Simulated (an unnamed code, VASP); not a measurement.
## C in VASP and in the unnamed code

```
CELL_PARAMETERS angstrom
0.03567 1.80123 1.80123
1.80123 0.03567 1.80123
1.80123 1.80123 0.03567
ATOMIC_POSITIONS crystal
C 0.50000 0.50000 0.50000
C 0.75000 0.75000 0.75000
```

Change from the starting cell: equal xy, yz and zx shear strains of +2 %, crystal datasets.

Alike in both runs: task electric field gradients; functional PBE; k mesh 20 × 20 × 20; occupations fermi-dirac, width 0.08 eV; no spin polarisation.

|  | VASP | unnamed code |
| --- | --- | --- |
| version | VASP 6.6.1 | unnamed code |
| potentials or method | VASP PAW PBE potentials, release 64 (C), cutoff 520 eV | all-electron PAW with datasets made for the crystal, scalar-relativistic |

|  | VASP | unnamed code | unnamed code less VASP |
| --- | --- | --- | --- |
| gap on the k mesh at the Fermi level (eV) | 4.09 | 4.10 | +0.009 |
| pressure (GPa) | 3.1 | 2.4 | -0.71 |
| traceless stress, the component that is largest in VASP (GPa) | -11.14 | -11.08 | +0.054 |
| rms of the force components (eV/Å) | 0.034 | 0.029 | -0.0053 |
| size of Vzz on the site where it differs most (V/Å²) | 4.4 | 4.1 | -0.29 |

Atom by atom the forces differ by 0.005 eV/Å (rms over components). The unnamed code ran all-electron here, and VASP with PAW potentials.

Cost of the runs:

|  | VASP | unnamed code |
| --- | --- | --- |
| wall time | not given | 17 s |
| run on | 1 core | 1 thread |
| processor | Intel Xeon Platinum 8488C (Sapphire Rapids) | Intel Xeon 6975P-C (Granite Rapids) |
| launch command | `mpirun -np 1 vasp_std > vasp.out` | `dft run input.yaml --threads 1 --pin off --max-ram 3072MiB --backend cpu --events-out ev --progress --plain --runs-dir out` |

Each time is that of a single run on a shared host, so it is rough. A time includes anything else that the run computed. The unnamed code was a development build. These times show the scale of the cost.
